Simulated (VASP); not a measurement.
# Na4AgS3 (R-3m) in VASP: further runs

The runs below take Na4AgS3 through single point, with PBE.

Everything below comes from runs of VASP 6.6.1. Logs are shortened: lines on timing, memory, paths and dates and some standing lists are left out, and cuts for length are marked.

## Step 1: The cell of the first run

It takes space group R-3m (No. 166, trigonal). The conventional cell has a = 4.570 Å, b = 4.570 Å, c = 28.079 Å, α = 90.00°, β = 90.00°, γ = 120.00°. Within 3.8 Å of Na (site symmetry 3m) lie 6 S at 2.80 to 3.66 Å and 6 Na at 3.25 Å and 1 Ag at 3.73 Å. Within 3.6 Å of Na (site symmetry 3m) lie 5 S at 2.71 to 3.03 Å and 3 Ag at 3.21 Å and 3 Na at 3.25 Å. Ag (site symmetry -3m) has 6 S at 2.90 Å and 8 Na at 3.21 to 3.73 Å within 3.8 Å. S (site symmetry 3m) has 7 Na at 2.71 to 3.66 Å and 3 Ag at 2.90 Å and 3 S at 3.57 Å within 3.7 Å. Within 3.7 Å of S (site symmetry -3m) lie 8 Na at 2.80 to 2.85 Å.

The cell was generated, and may not be a known phase.

## Step 2: Single point, PBE

Contents of INCAR:

```
SYSTEM = Na4AgS3
PREC     = Accurate       ! precision mode
ENCUT    = 500            ! plane-wave cutoff, eV
EDIFF    = 1E-6           ! SCF threshold, eV
ISMEAR   = 0              ! smearing method
SIGMA    = 0.15           ! smearing width, eV
LREAL    = .FALSE.        ! projectors in reciprocal space
LASPH    = .TRUE.         ! aspherical terms in the spheres
NELM     = 120            ! most SCF steps
ALGO     = Normal         ! electronic algorithm
ISIF     = 2              ! what is computed and relaxed
LWAVE    = .FALSE.        ! write WAVECAR
LCHARG   = .TRUE.         ! write CHGCAR
GGA      = PE             ! functional
LELF     = .TRUE.         ! ELF
LVHAR    = .TRUE.       
NBANDS   = 38             ! bands
GGA_COMPAT= .FALSE.
```

Contents of KPOINTS:

```
Automatic mesh
0
G
  3 3 3
  0 0 0
```

Contents of POSCAR:

```
Na4AgS3
1.0
    2.2849671293      1.3192263872      9.3597927004
   -2.2849671293      1.3192263872      9.3597927004
    0.0000000000     -2.6384527744      9.3597927004
Na Ag S
4 1 3
Direct
    0.1328476981      0.1328476981      0.1328476981
    0.6013301839      0.6013301839      0.6013301839
    0.8671523019      0.8671523019      0.8671523019
    0.3986698161      0.3986698161      0.3986698161
    0.0000000000      0.0000000000      0.0000000000
    0.7093828317      0.7093828317      0.7093828317
    0.2906171683      0.2906171683      0.2906171683
    0.5000000000      0.5000000000      0.5000000000
```

Potentials or basis: VASP PAW PBE potentials, release 64 (Na_pv, Ag, S).

The run is started by

```sh
> cat potpaw_PBE.64/Na_pv/POTCAR potpaw_PBE.64/Ag/POTCAR potpaw_PBE.64/S/POTCAR > POTCAR
> mpirun -np 1 vasp_std > vasp.out
```

OUTCAR:

```text
SYSTEM = Na4AgS3
   PREC = Accurate
   ENCUT = 500
   EDIFF = 1E-6
   ISMEAR = 0
   LREAL = .FALSE.
   LASPH = .TRUE.
   NELM = 120
   ISIF = 2
   GGA = PE

 ion  position               nearest neighbor table
   1  0.133  0.133  0.133-
   2  0.601  0.601  0.601-   7 2.71   7 2.71   7 2.71
   3  0.867  0.867  0.867-
   4  0.399  0.399  0.399-   6 2.71   6 2.71   6 2.71
   5  0.000  0.000  0.000-   6 2.90   6 2.90   7 2.90   7 2.90   6 2.90   7 2.90
   6  0.709  0.709  0.709-   4 2.71   4 2.71   4 2.71   5 2.90   5 2.90   5 2.90
   7  0.291  0.291  0.291-   2 2.71   2 2.71   2 2.71   5 2.90   5 2.90   5 2.90
   8  0.500  0.500  0.500-

  LATTYP: Found a trigonal (rhomboedric) cell.
 ALAT       =     9.7245643829
 COS(alpha) =     0.8895795285

  Lattice vectors:

 A1 = (   2.2849671293,   1.3192263872,   9.3597927004)
 A2 = (  -2.2849671293,   1.3192263872,   9.3597927004)
 A3 = (   0.0000000000,  -2.6384527744,   9.3597927004)

Analysis of symmetry for initial positions (statically):
=====================================================================
 Subroutine PRICEL returns:
 Original cell was already a primitive cell.

 Routine SETGRP: Setting up the symmetry group for a
 trigonal (rhombohedral) supercell.

 Subroutine GETGRP returns: Found 12 space group operations
 (whereof 12 operations were pure point group operations)
 out of a pool of 12 trial point group operations.

The static configuration has the point symmetry D_3d.

Analysis of symmetry for dynamics (positions and initial velocities):
=====================================================================
 Subroutine PRICEL returns:
 Original cell was already a primitive cell.

 Routine SETGRP: Setting up the symmetry group for a
 trigonal (rhombohedral) supercell.

 Subroutine GETGRP returns: Found 12 space group operations
 (whereof 12 operations were pure point group operations)
 out of a pool of 12 trial point group operations.

The dynamic configuration has the point symmetry D_3d.

 Subroutine INISYM returns: Found 12 space group operations
 (whereof 12 operations are pure point group operations),
 and found     1 'primitive' translations

----------------------------------------------------------------------------------------

                                     Primitive cell

[... 86 lines left out ...]
   NSW    =      0    number of steps for IOM
   IBRION =     -1    ionic relax: 0-MD 1-quasi-New 2-CG
   NFREE  =      0    steps in history (QN), initial steepest desc. (CG)
   ISIF   =      2    stress and relaxation
   ISYM   =      2    0-nonsym 1-usesym 2-fastsym
   POTIM  = 0.5000    time-step for ionic-motion
   TEBEG  =    0.0;   TEEND  =   0.0 temperature during run
   PSTRESS=    0.0 pullay stress
   NELECT =      57.0000    total number of electrons
   NUPDOWN=      -1.0000    fix difference up-down
   EMIN   =  10.00;   EMAX   =-10.00  energy-range for DOS
   EFERMI =   0.00;   METHOD = LEGACY
   ISMEAR =     0;   SIGMA  =   0.15  broadening in eV -4-tet -1-fermi 0-gaus
   EFERMI_NEDOS =   21; number of points for ismear=-14 and -15
   IALGO  =     38    algorithm
   IMIX   =      4    mixing-type and parameters
     AMIX     =   0.40;   BMIX     =  1.00
     AMIX_MAG =   1.60;   BMIX_MAG =  1.00
  volume/ion in A,a.u.               =      21.16       142.80
  Fermi-wavevector in a.u.,A,eV,Ry     =   1.138923  2.152252 17.648724  1.297145
  Thomas-Fermi vector in A             =   2.275627
   LORBIT       =      0    0 simple, 1 ext, 2 COOP (PROOUT), +10 PAW based schemes
   GGA     = PE    functional components
   LHFCALC =     F    Hartree Fock is set to
   AEXX    =    0.0000 exact exchange contribution
   IVDW    =     0    specifies the selected vdW correction
   LEPSILON=     F    determine dielectric tensor
   LRPA    =     F    only Hartree local field effects (RPA)
 non-spin polarized calculation
 Gauss-broadening in eV      SIGMA  =   0.15
  energy-cutoff  :      500.00
  volume of cell :      169.28
 maximum number of plane-waves:      4300
   NGX = 35   NGY = 35   NGZ = 35

 number of electron      56.9999996 magnetization

 Free energy of the ion-electron system (eV)
  ---------------------------------------------------
  ext. energy  EPLUGINS =         0.00000000
  ---------------------------------------------------
  free energy    TOTEN  =       -25.45209117 eV

  energy without entropy =      -25.34459479  energy(sigma->0) =      -25.39834298

 E-fermi :   1.9584     XC(G=0):  -8.7852

 val. band max:        1.9496873600   @ k =  -0.3333   0.3333   0.0000
 cond. band min:       1.9713489580   @ k =   0.3333   0.0000   0.0000
 fundamental gap:      0.0216615980
 Fermi energy:         1.9584049121

 k-point     1 :       0.0000    0.0000    0.0000
  band No.  band energies     occupation
      1     -21.0522      2.00000
      2     -21.0218      2.00000
      3     -20.9913      2.00000
      4     -20.9913      2.00000
      5     -20.9652      2.00000
      6     -20.9652      2.00000
[... 235 lines left out ...]
     37       9.2121      0.00000
     38       9.3827      0.00000

------------------------ aborting loop because EDIFF is reached ----------------------------------------

  FORCE on cell =-STRESS in cart. coord.  units (eV):
  Direction    XX          YY          ZZ          XY          YZ          ZX
  --------------------------------------------------------------------------------------
  -------------------------------------------------------------------------------------
  Total       -0.1159933     -0.1159933      0.2374958      0.0000000      0.0000000      0.0000000
  in kB       -1.0978084     -1.0978084      2.2477593      0.0000000      0.0000000      0.0000000
  external PRESSURE =       0.0173808 kB  Pullay stress =       0.0000000 kB

 VOLUME and BASIS-vectors are now :
 -----------------------------------------------------------------------------
  energy-cutoff  :      500.00
  volume of cell :      169.28
      direct lattice vectors                 reciprocal lattice vectors
     2.284967129  1.319226387  9.359792700     0.218821529  0.126336668  0.035613324
    -2.284967129  1.319226387  9.359792700    -0.218821529  0.126336668  0.035613324
     0.000000000 -2.638452774  9.359792700     0.000000000 -0.252673337  0.035613324

 POSITION                                       TOTAL-FORCE (eV/Angst)
 -----------------------------------------------------------------------------------
      0.00000      0.00000      3.73028        -0.000000     -0.000000      0.005960
      0.00000      0.00000     16.88498        -0.000000      0.000000      0.020735
      0.00000      0.00000     24.34910        -0.000000      0.000000     -0.005960
      0.00000      0.00000     11.19440        -0.000000      0.000000     -0.020735
      0.00000      0.00000      0.00000        -0.000000      0.000000     -0.000000
      0.00000      0.00000     19.91903        -0.000000      0.000000     -0.015577
      0.00000      0.00000      8.16035        -0.000000     -0.000000      0.015577
      0.00000      0.00000     14.03969         0.000000      0.000000     -0.000000
 -----------------------------------------------------------------------------------
    total drift:                                0.000000      0.000000     -0.000000

  FREE ENERGIE OF THE ION-ELECTRON SYSTEM (eV)
  ---------------------------------------------------
  free  energy   TOTEN  =       -25.4520911684 eV

  energy  without entropy=      -25.3445947950  energy(sigma->0) =      -25.39834298
```

Run time: 5 min. Hardware: 1 thread of Intel Xeon 8481C, shared host; peak memory 0.7 GiB.

Results:

* Free energy: -25.4521 eV
* Pressure: 0.0 GPa
* Largest force: 0.021 eV/Å
* Band gap on the k mesh: zero (an odd number of electrons rules out a gap without spin polarisation)

Forces in eV/Å, atoms in the order of the input:
```
Na   0.000  0.000  0.006
Na   0.000  0.000  0.021
Na   0.000  0.000 -0.006
Na   0.000  0.000 -0.021
Ag   0.000  0.000  0.000
S    0.000  0.000 -0.016
S    0.000  0.000  0.016
S    0.000  0.000  0.000
```

Caveat: the k points lie up to 0.53 Å⁻¹ apart, too coarse for converged energies and pressures of a metal.

## Step 3: Single point, PBE

This run uses another cell than the first one, of 21.80 Å³/atom.

INCAR: that of step 2 with these lines changed.

```diff
@@ -12,6 +12,4 @@
 LWAVE    = .FALSE.        ! write WAVECAR
-LCHARG   = .TRUE.         ! write CHGCAR
+LCHARG   = .FALSE.        ! write CHGCAR
 GGA      = PE             ! functional
-LELF     = .TRUE.         ! ELF
-LVHAR    = .TRUE.       
 NBANDS   = 38             ! bands
```

Contents of KPOINTS:

```
regular mesh
0
G
  3 3 3
  0 0 0
```

Contents of POSCAR:

```
Na4AgS3
1.0
    2.2655576253      1.3080203034      9.8102306681
   -2.2655576253      1.3080203034      9.8102306681
    0.0000000000     -2.6160406110      9.8102306676
Na Ag S
4 1 3
Direct
    0.8997808630      0.8997808630      0.8997808630
    0.1002191370      0.1002191370      0.1002191370
    0.6981993456      0.6981993456      0.6981993456
    0.3018006544      0.3018006544      0.3018006544
    0.5000000000      0.5000000000      0.5000000000
    0.7949539343      0.7949539343      0.7949539343
    0.2050460657      0.2050460657      0.2050460657
    0.0000000000      0.0000000000      0.0000000000
```

Potentials or basis: VASP PAW PBE potentials, release 64 (Na_pv, Ag, S).

The run is started by

```sh
> cat potpaw_PBE.64/Na_pv/POTCAR potpaw_PBE.64/Ag/POTCAR potpaw_PBE.64/S/POTCAR > POTCAR
> mpirun -np 1 vasp_std > vasp.out
```

Run time: 5 min. Hardware: 1 thread of Intel Xeon (Emerald Rapids), shared host; peak memory 0.91 GiB.

It converged, with:

```yaml
Free_energy: -25.7938 eV
Pressure: 0.4 GPa
Largest_force: 0.039 eV/Å
Band_gap_on_the_k_mesh: zero (an odd number of electrons rules out a gap without spin polarisation)
```

Forces on the atoms (eV/Å):
```
Na   0.000  0.000  0.039
Na   0.000  0.000 -0.039
Na   0.000  0.000  0.025
Na   0.000  0.000 -0.025
Ag   0.000  0.000  0.000
S    0.000  0.000  0.026
S    0.000  0.000 -0.026
S    0.000  0.000  0.000
```

Stress tensor (GPa, compression positive):
```
0.48 0.00 0.00
0.00 0.48 0.00
0.00 0.00 0.26
```

Levels at points of the mesh, in eV from the Fermi level:
| k point | band 26 | band 27 | band 28 | band 29 | band 30 | band 31 |
| --- | --- | --- | --- | --- | --- | --- |
| (0.00, 0.00, 0.00) | -0.55 | -0.41 | -0.20 | -0.20 | 1.71 | 3.85 |

Caveat: the k points lie up to 0.54 Å⁻¹ apart, too coarse for converged energies and pressures of a metal.

The gap in the log of VASP goes by the Fermi energy; the results here count the filled bands.